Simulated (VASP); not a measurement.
A run of VASP 6.6.1 is set up as follows.

INCAR

```
SYSTEM = HfSi
PREC = Accurate
ENCUT = 500
EDIFF = 1E-7
ISMEAR = -1
SIGMA = 0.1
LREAL = .False.
LASPH = .True.
NELM = 120
ALGO = Normal
ISIF = 3
LWAVE = .False.
LCHARG = .False.
GGA = PS
IBRION = 2
NSW = 32
EDIFFG = -0.005
PSTRESS = 1900.0
GGA_COMPAT = .False.
NELMIN = 4
```

Contents of KPOINTS:

```
Automatic mesh
0
Gamma
  15 15 13
  0 0 0
```

The input POSCAR:

```
HfSi
1.0
    2.4586318734      0.0000000000      0.0000000000
   -1.2293159367      2.1292376609      0.0000000000
    0.0000000000      0.0000000000      3.9099397134
Hf Si
1 1
Direct
    0.0000000000      0.0000000000      0.0000000000
    0.3333333333      0.6666666667      0.5000000000
```

Potentials or basis: VASP PAW PBE potentials, release 64 (Hf_pv, Si).

The run is started by

```bash
$ cat potpaw_PBE.64/Hf_pv/POTCAR potpaw_PBE.64/Si/POTCAR > POTCAR
$ mpirun -np 1 vasp_std > vasp.out
```

**Question.** Predict the band gap on the k mesh.

**Answer.** Zero (bands 7 and 8 overlap by 4.94 eV).

**Question.** Estimate the relaxed cell.

**Answer.** a = 2.451 Å, b = 2.451 Å, c = 3.936 Å, α = 90.00°, β = 90.00°, γ = 120.00°.

The path:
| step | energy change (eV) | largest force (eV/Å) | pressure (GPa) | volume (Å³) |
| --- | --- | --- | --- | --- |
| 1 | 0.0000 | 0.0000 | 191.04 | 20.47 |
| 2 | -0.2276 | 0.0000 | 182.72 | 20.66 |
| 3 | -0.0855 | 0.0000 | 188.00 | 20.54 |
| 4 | 0.2089 | 0.0000 | 195.66 | 20.29 |
| 5 | -0.0112 | 0.0000 | 189.94 | 20.48 |
| 6 | -0.0097 | 0.0000 | 189.98 | 20.47 |

Caveat: the cell is relaxed towards a set pressure, so the run minimises the enthalpy, not the energy; the PAW data sets were made with another functional, which shifts forces and pressure a little; spin-orbit coupling is left out, which moves the levels of the heavy elements.

The PBEsol cell relaxation behind this (2 atoms in its input) took 71 s of wall time on one MPI rank of AMD EPYC 9R45 (Zen 5). The host was shared with other jobs.
